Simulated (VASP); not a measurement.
# Al3Au (I4/mmm) in VASP: further runs

Al3Au is run at these levels: PBEsol; tasks: single point, relaxation of cell and atoms.

Everything below comes from runs of VASP 6.6.1. Logs are shortened: lines on timing, memory, paths and dates and some standing lists are left out, and cuts for length are marked.

## Step 1: The cell of the first run

The structure is tetragonal, space group I4/mmm (No. 139). The conventional cell has a = 4.020 Å, b = 4.020 Å, c = 8.020 Å, α = 90.00°, β = 90.00°, γ = 90.00°. Within 3.7 Å of Au (site symmetry 4/mmm) lie 12 Al at 2.84 Å. Within 3.7 Å of Al (site symmetry 4/mmm) lie 8 Al at 2.84 Å and 4 Au at 2.84 Å. Al (site symmetry -4m2) has 4 Au at 2.84 Å and 8 Al at 2.84 Å within 3.7 Å.

## Step 2: Single point, PBEsol

INCAR reads:

```
ALGO = Fast
EDIFF = 1E-7
ENCUT = 520
GGA = PS
ISIF = 2
ISMEAR = -1
LASPH = True
LCHARG = True
LELF = True
LREAL = False
LVHAR = True
LWAVE = False
NBANDS = 18
NELM = 80
PREC = Accurate
SIGMA = 0.05
```

KPOINTS reads:

```
k-points
0
Gamma
  9 9 9
```

POSCAR reads:

```
Al3Au
1.0
   -2.0098500047      2.0098500047      4.0099772615
    2.0098500047     -2.0098500047      4.0099772615
    2.0098500047      2.0098500047     -4.0099772615
Au Al
1 3
Direct
    0.0000000000      0.0000000000      0.0000000000
    0.5000000000      0.5000000000      0.0000000000
    0.2500000000      0.7500000000      0.5000000000
    0.7500000000      0.2500000000      0.5000000000
```

Potentials or basis: VASP PAW PBE potentials, release 64 (Au, Al).

Launch:

```
cat potpaw_PBE.64/Au/POTCAR potpaw_PBE.64/Al/POTCAR > POTCAR
mpirun -np 1 vasp_std > vasp.out
```

OUTCAR:

```text
EDIFF = 1E-7
   ENCUT = 520
   GGA = PS
   ISIF = 2
   ISMEAR = -1
   LASPH = True
   LREAL = False
   NELM = 80
   PREC = Accurate

 ion  position               nearest neighbor table
   1  0.000  0.000  0.000-   4 2.84   3 2.84   4 2.84   3 2.84   3 2.84   4 2.84   3 2.84   4 2.84
                             2 2.84   2 2.84   2 2.84   2 2.84
   2  0.500  0.500  0.000-   3 2.84   4 2.84   3 2.84   4 2.84   3 2.84   4 2.84   3 2.84   4 2.84
                             1 2.84   1 2.84   1 2.84   1 2.84
   3  0.250  0.750  0.500-   1 2.84   2 2.84   1 2.84   2 2.84   1 2.84   2 2.84   1 2.84   2 2.84
                             4 2.84   4 2.84   4 2.84   4 2.84
   4  0.750  0.250  0.500-   2 2.84   1 2.84   2 2.84   1 2.84   1 2.84   2 2.84   1 2.84   2 2.84
                             3 2.84   3 2.84   3 2.84   3 2.84

  LATTYP: Found a body centered tetragonal cell.
 ALAT       =     4.0197000094
 C/A-ratio  =     1.9951624510

  Lattice vectors:

 A1 = (  -2.0098500047,   2.0098500047,   4.0099772615)
 A2 = (   2.0098500047,  -2.0098500047,   4.0099772615)
 A3 = (   2.0098500047,   2.0098500047,  -4.0099772615)

Analysis of symmetry for initial positions (statically):
=====================================================================
 Subroutine PRICEL returns:
 Original cell was already a primitive cell.

 Routine SETGRP: Setting up the symmetry group for a
 body centered tetragonal supercell.

 Subroutine GETGRP returns: Found 16 space group operations
 (whereof 16 operations were pure point group operations)
 out of a pool of 16 trial point group operations.

The static configuration has the point symmetry D_4h.

Analysis of symmetry for dynamics (positions and initial velocities):
=====================================================================
 Subroutine PRICEL returns:
 Original cell was already a primitive cell.

 Routine SETGRP: Setting up the symmetry group for a
 body centered tetragonal supercell.

 Subroutine GETGRP returns: Found 16 space group operations
 (whereof 16 operations were pure point group operations)
 out of a pool of 16 trial point group operations.

The dynamic configuration has the point symmetry D_4h.

 Subroutine INISYM returns: Found 16 space group operations
 (whereof 16 operations are pure point group operations),
 and found     1 'primitive' translations

----------------------------------------------------------------------------------------

                                     Primitive cell

  volume of cell :      64.7932

  direct lattice vectors                    reciprocal lattice vectors
    -2.009850005  2.009850005  4.009977261     0.000000000  0.248774784  0.124688986
     2.009850005 -2.009850005  4.009977261     0.248774784  0.000000000  0.124688986
     2.009850005  2.009850005 -4.009977261     0.248774784  0.248774784  0.000000000

  length of vectors
     4.915171586  4.915171586  4.915171586     0.278273672  0.278273672  0.351820673

  position of ions in fractional coordinates (direct lattice)
     0.000000000  0.000000000  0.000000000
     0.500000000  0.500000000  0.000000000
     0.250000000  0.750000000  0.500000000
     0.750000000  0.250000000  0.500000000

  ion indices of the primitive-cell ions
   primitive index   ion index
                 1           1
                 2           2
                 3           3
                 4           4

----------------------------------------------------------------------------------------

 KPOINTS: k-points

Automatic generation of k-mesh.
 Grid dimensions read from file:
 generate k-points for:    9    9    9

 Generating k-lattice:

  Cartesian coordinates                     Fractional coordinates (reciprocal lattice)
     0.000000000  0.027641643  0.013854332     0.111111111  0.000000000 -0.000000000
     0.027641643  0.000000000  0.013854332     0.000000000  0.111111111 -0.000000000
     0.027641643  0.027641643  0.000000000     0.000000000  0.000000000  0.111111111

  Length of vectors
     0.030919297  0.030919297  0.039091186

  Shift w.r.t. Gamma in fractional coordinates (k-lattice)
     0.000000000  0.000000000  0.000000000

 Subroutine IBZKPT returns following result:
 ===========================================

 Found     75 irreducible k-points:

 Following reciprocal coordinates:
            Coordinates               Weight
  0.000000  0.000000  0.000000      1.000000
  0.111111  0.000000 -0.000000      8.000000
  0.222222  0.000000 -0.000000      8.000000
  0.333333  0.000000  0.000000      8.000000
  0.444444  0.000000 -0.000000      8.000000
  0.111111  0.111111 -0.000000      8.000000
[... 16 lines left out ...]
 -0.333333  0.333333  0.000000      4.000000
  0.444444  0.444444 -0.000000      8.000000
 [... further k-points ...]
   k-points           NKPTS =     75   k-points in BZ     NKDIM =     75   number of bands    NBANDS=     18
   number of dos      NEDOS =    301   number of ions     NIONS =      4
   total plane-waves  NPLWV =  64000
   dimension x,y,z NGX =    40 NGY =   40 NGZ =   40
   dimension x,y,z NGXF=    80 NGYF=   80 NGZF=   80
   ions per type =               1   3
   NGX,Y,Z   is equivalent  to a cutoff of  13.53, 13.53, 13.53 a.u.
   NGXF,Y,Z  is equivalent  to a cutoff of  27.06, 27.06, 27.06 a.u.
 SYSTEM =  unknown system
   PREC   = accura    normal or accurate (medium, high low for compatibility)
   ISTART =      0    job   : 0-new  1-cont  2-samecut
   ICHARG =      2    charge: 1-file 2-atom 10-const
   ISPIN  =      1    spin polarized calculation?
   LNONCOLLINEAR =      F non collinear calculations
   LSORBIT =      F    spin-orbit coupling
   LASPH  =      T    aspherical Exc in radial PAW
   ENCUT  =  520.0 eV  38.22 Ry    6.18 a.u.   9.14  9.14  9.14*2*pi/ulx,y,z
   NELM   =     80;   NELMIN=  2; NELMDL= -5     # of ELM steps
   EDIFF  = 0.1E-06   stopping-criterion for ELM
   LREAL  =      F    real-space projection
   EDIFFG = 0.1E-05   stopping-criterion for IOM
   NSW    =      0    number of steps for IOM
   IBRION =     -1    ionic relax: 0-MD 1-quasi-New 2-CG
   NFREE  =      0    steps in history (QN), initial steepest desc. (CG)
   ISIF   =      2    stress and relaxation
   ISYM   =      2    0-nonsym 1-usesym 2-fastsym
   POTIM  = 0.5000    time-step for ionic-motion
   TEBEG  =    0.0;   TEEND  =   0.0 temperature during run
   PSTRESS=    0.0 pullay stress
   NELECT =      20.0000    total number of electrons
   NUPDOWN=      -1.0000    fix difference up-down
   EMIN   =  10.00;   EMAX   =-10.00  energy-range for DOS
   EFERMI =   0.00;   METHOD = LEGACY
   ISMEAR =    -1;   SIGMA  =   0.05  broadening in eV -4-tet -1-fermi 0-gaus
   EFERMI_NEDOS =   21; number of points for ismear=-14 and -15
   IALGO  =     68    algorithm
   IMIX   =      4    mixing-type and parameters
     AMIX     =   0.40;   BMIX     =  1.00
     AMIX_MAG =   1.60;   BMIX_MAG =  1.00
  volume/ion in A,a.u.               =      16.20       109.31
  Fermi-wavevector in a.u.,A,eV,Ry     =   1.106390  2.090775 16.654890  1.224100
  Thomas-Fermi vector in A             =   2.242891
   LORBIT       =      0    0 simple, 1 ext, 2 COOP (PROOUT), +10 PAW based schemes
   GGA     = PS    functional components
   LHFCALC =     F    Hartree Fock is set to
   AEXX    =    0.0000 exact exchange contribution
   IVDW    =     0    specifies the selected vdW correction
   LEPSILON=     F    determine dielectric tensor
   LRPA    =     F    only Hartree local field effects (RPA)
 non-spin polarized calculation
 RMM-DIIS sequential band-by-band and
  energy-cutoff  :      520.00
  volume of cell :       64.79
 maximum number of plane-waves:      1769
 NGX is ok and might be reduce to    40

 number of electron      20.0000000 magnetization

 Free energy of the ion-electron system (eV)
  ---------------------------------------------------
  ext. energy  EPLUGINS =         0.00000000
  ---------------------------------------------------
  free energy    TOTEN  =       -16.75492017 eV

  energy without entropy =      -16.74405455  energy(sigma->0) =      -16.74948736

 E-fermi :   9.0356     XC(G=0): -11.0432

 val. band max:        9.0240538615   @ k =  -0.4444   0.1111   0.0000
 cond. band min:       9.0358094252   @ k =  -0.1111  -0.3333   0.1111
 fundamental gap:      0.0117555636
 Fermi energy:         9.0356158947

 k-point     1 :       0.0000    0.0000    0.0000
  band No.  band energies     occupation
      1      -2.4116      2.00000
      2       2.8053      2.00000
      3       2.8919      2.00000
      4       3.0891      2.00000
      5       3.0891      2.00000
      6       3.6159      2.00000
[... 10 lines left out ...]
     17      15.3768      0.00000
     18      15.3768      0.00000

 k-point     2 :       0.1111    0.0000   -0.0000
  band No.  band energies     occupation
      1      -2.2599      2.00000
      2       2.8130      2.00000
      3       2.8585      2.00000
      4       3.0144      2.00000
      5       3.1243      2.00000
      6       3.5551      2.00000
[... 10 lines left out ...]
     17      14.1439      0.00000
     18      14.9328      0.00000

 k-point     3 :       0.2222    0.0000   -0.0000
  band No.  band energies     occupation
      1      -1.8100      2.00000
      2       2.5021      2.00000
      3       2.7820      2.00000
      4       3.1597      2.00000
      5       3.2011      2.00000
      6       3.4268      2.00000
[... 10 lines left out ...]
     17      13.8812      0.00000
     18      15.6822      0.00000

 k-point     4 :       0.3333    0.0000    0.0000
  band No.  band energies     occupation
      1      -1.0816      2.00000
      2       1.9441      2.00000
      3       2.6429      2.00000
      4       3.1794      2.00000
      5       3.3880      2.00000
      6       3.4109      2.00000
[... 375 lines left out ...]
      4       3.1065      2.00000
      5       3.3955      2.00000
      6       3.6923      2.00000
[... 10 lines left out ...]
     17      17.3749      0.00000
     18      19.0828      0.00000

 k-point    23 :      -0.3333    0.3333    0.0000
  band No.  band energies     occupation
      1      -0.3333      2.00000
      2       2.1898      2.00000
      3       2.5812      2.00000
      4       2.9702      2.00000
      5       3.4161      2.00000
      6       3.4298      2.00000
[... 10 lines left out ...]
     17      16.2968      0.00000
     18      17.6133      0.00000

 k-point    24 :       0.4444    0.4444   -0.0000
  band No.  band energies     occupation
      1       1.2218      2.00000
      2       1.8298      2.00000
      3       2.4616      2.00000
      4       3.0361      2.00000
      5       3.2520      2.00000
      6       3.9298      2.00000
[... 10 lines left out ...]
     17      18.5404      0.00000
     18      19.7235      0.00000

 [... further k-points ...]

------------------------ aborting loop because EDIFF is reached ----------------------------------------

  FORCE on cell =-STRESS in cart. coord.  units (eV):
  Direction    XX          YY          ZZ          XY          YZ          ZX
  --------------------------------------------------------------------------------------
  -------------------------------------------------------------------------------------
  Total       -0.0444682     -0.0444682     -0.0334046      0.0000000     -0.0000000      0.0000000
  in kB       -1.0995911     -1.0995911     -0.8260149      0.0000000     -0.0000000      0.0000000
  external PRESSURE =      -1.0083990 kB  Pullay stress =       0.0000000 kB

 VOLUME and BASIS-vectors are now :
 -----------------------------------------------------------------------------
  energy-cutoff  :      520.00
  volume of cell :       64.79
      direct lattice vectors                 reciprocal lattice vectors
    -2.009850005  2.009850005  4.009977261     0.000000000  0.248774784  0.124688986
     2.009850005 -2.009850005  4.009977261     0.248774784  0.000000000  0.124688986
     2.009850005  2.009850005 -4.009977261     0.248774784  0.248774784  0.000000000

 POSITION                                       TOTAL-FORCE (eV/Angst)
 -----------------------------------------------------------------------------------
      0.00000      0.00000      0.00000        -0.000000      0.000000     -0.000000
      0.00000      0.00000      4.00998        -0.000000      0.000000     -0.000000
      2.00985      0.00000      2.00499         0.000000     -0.000000      0.000000
      0.00000      2.00985      2.00499        -0.000000      0.000000      0.000000
 -----------------------------------------------------------------------------------
    total drift:                               -0.000000     -0.000000      0.000000

  FREE ENERGIE OF THE ION-ELECTRON SYSTEM (eV)
  ---------------------------------------------------
  free  energy   TOTEN  =       -16.7549201690 eV

  energy  without entropy=      -16.7440545540  energy(sigma->0) =      -16.74948736
```

Run time: 77 s. Hardware: 1 thread of Intel Xeon 6975P-C (Granite Rapids), shared host; peak memory 0.29 GiB.

Results:

```yaml
Free_energy: -16.7549 eV
Pressure: -0.1 GPa
Band_gap_on_the_k_mesh: zero (bands 10 and 11 overlap by 3.11 eV)
```

Caveat: the PAW data sets were made with another functional, which shifts forces and pressure a little; spin-orbit coupling is left out, which moves the levels of the heavy elements.

[end of part 1 of 3]

The gap in the log of VASP goes by the Fermi energy; the results here count the filled bands.